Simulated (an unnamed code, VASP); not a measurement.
Two plane-wave programs on Re

```xyz
2
Lattice="2.6970 0.0000 0.0000 -1.3485 2.3357 0.0000 0.0000 0.0000 4.7317" Properties=species:S:1:pos:R:3 pbc="T T T"
Re    1.3485    0.7786    3.5488
Re    0.0000    1.5571    1.1829
```

Alike in both runs: task single point; functional PBE; k mesh 18 × 18 × 10; occupations gaussian, width 0.1 eV; no spin polarisation.

|  | VASP | unnamed code |
| --- | --- | --- |
| version | VASP 6.6.1 | unnamed code |
| potentials or method | VASP PAW PBE potentials, release 64 (Re) | scalar-relativistic, plane waves, PAW |
| plane-wave cutoff (eV) | 520 | 420 |
| valence electrons in the cell | 14 | 30 |

The unnamed code gave:

* gap on the k mesh at the Fermi level (eV): none
* pressure (GPa): 3.8
* traceless stress, the component that is largest in VASP (GPa): -26.18

Question: Which values does VASP return?

Answer: gap on the k mesh at the Fermi level (eV): none; pressure (GPa): 3.3; traceless stress, the component that is largest in VASP (GPa): -25.91.

A gap of «none» marks a metal or a gap that the smearing closes. VASP's potentials hold 14 valence electrons a cell and the unnamed code's 30, so a difference there can come from the potentials and not from the codes.

Spin-orbit coupling is off throughout.
